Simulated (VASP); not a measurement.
## TaF: relaxation of shape and atoms at fixed volume with PBE

TaF:

```xyz
4
Lattice="2.4138 -1.5116 0.0155 2.4138 1.5116 0.0155 -1.5687 0.0000 7.9252" Properties=species:S:1:pos:R:3 pbc="T T T"
Ta    3.7454    0.0000    1.2019
Ta   -0.4865    0.0000    6.7542
F     0.5578    0.0000    2.6124
F     2.7011    0.0000    5.3437
```

```
Program                : VASP 6.6.1
Task                   : relaxation of shape and atoms at fixed volume
Functional             : PBE
Potentials or basis    : VASP PAW PBE potentials, release 64 (Ta_pv, F)
Cutoff                 : 600 eV
k mesh                 : 14 × 14 × 6
Occupations            : gaussian, width 0.1 eV
Spin                   : no spin polarisation
Dipole correction      : no
Further INCAR settings : ALGO = Normal; EDIFF = 1e-06; IBRION = 2; EDIFFG = -0.01; NSW = 50; ISIF = 4
```

```json
{
  "Energy gained by relaxing": "8.1 meV/atom",
  "Ionic steps": "12",
  "Pressure after relaxing": "1.8 GPa",
  "Largest force after relaxing": "0.006 eV/Å",
  "Band gap on the k mesh": "zero (bands 18 and 19 overlap by 1.09 eV)"
}
```

Forces on the atoms (eV/Å):
```
Ta   0.006  0.000  0.001
Ta  -0.006  0.000 -0.001
F    0.002  0.000  0.001
F   -0.002  0.000 -0.001
```

Step by step:
| step | energy change (eV) | largest force (eV/Å) | pressure (GPa) | volume (Å³) |
| --- | --- | --- | --- | --- |
| 1 | 0.0000 | 0.4154 | 6.91 | 57.91 |
| 2 | -0.0112 | 0.2936 | 5.53 | 57.91 |
| 3 | -0.0124 | 0.4340 | 4.95 | 57.91 |
| 4 | -0.0194 | 0.3275 | 4.28 | 57.91 |
| 5 | -0.0298 | 0.0468 | 2.33 | 57.91 |
| 6 | -0.0300 | 0.0510 | 2.01 | 57.91 |
| 7 | -0.0315 | 0.0415 | 1.96 | 57.91 |
| 8 | -0.0323 | 0.0288 | 1.90 | 57.91 |
| 9 | -0.0324 | 0.0289 | 1.85 | 57.91 |
| 10 | -0.0324 | 0.0376 | 1.83 | 57.91 |
| 11 | -0.0325 | 0.0126 | 1.83 | 57.91 |
| 12 | -0.0325 | 0.0061 | 1.82 | 57.91 |

Final structure:
```
CELL_PARAMETERS angstrom
2.43553 -1.52638 0.01508
2.43553 1.52638 0.01508
-1.58310 0.00000 7.77847
ATOMIC_POSITIONS crystal
Ta 0.82497 0.82497 0.15255
Ta 0.17503 0.17503 0.84745
F 0.22560 0.22560 0.33838
F 0.77440 0.77440 0.66162
```

Levels at points of the mesh, in eV from the Fermi level:
| k point | band 15 | band 16 | band 17 | band 18 | band 19 | band 20 | band 21 | band 22 |
| --- | --- | --- | --- | --- | --- | --- | --- | --- |
| (0.00, 0.00, 0.00) | -5.48 | -3.55 | -1.03 | -0.85 | -0.27 | 1.11 | 1.23 | 1.77 |
| (0.50, 0.00, 0.00) | -3.55 | -3.32 | -2.86 | -1.36 | 2.36 | 2.92 | 3.32 | 4.19 |
| (0.50, 0.50, 0.00) | -3.73 | -3.12 | -2.83 | 0.43 | 0.59 | 2.56 | 4.02 | 4.35 |
| (0.00, 0.00, 0.50) | -5.01 | -3.86 | -1.03 | -0.87 | -0.26 | 1.10 | 1.15 | 1.79 |
| (0.50, 0.00, 0.50) | -3.61 | -3.25 | -2.86 | -1.36 | 2.35 | 2.92 | 3.42 | 4.22 |
| (0.50, 0.50, 0.50) | -3.71 | -3.08 | -2.90 | 0.45 | 0.57 | 2.67 | 4.02 | 4.32 |

It took 24 min on 1 thread of Intel(R) Xeon(R) Platinum 8488C (Sapphire Rapids), on a shared host, peak memory 0.55 GiB.

Caveat: spin-orbit coupling is left out, which moves the levels of the heavy elements.
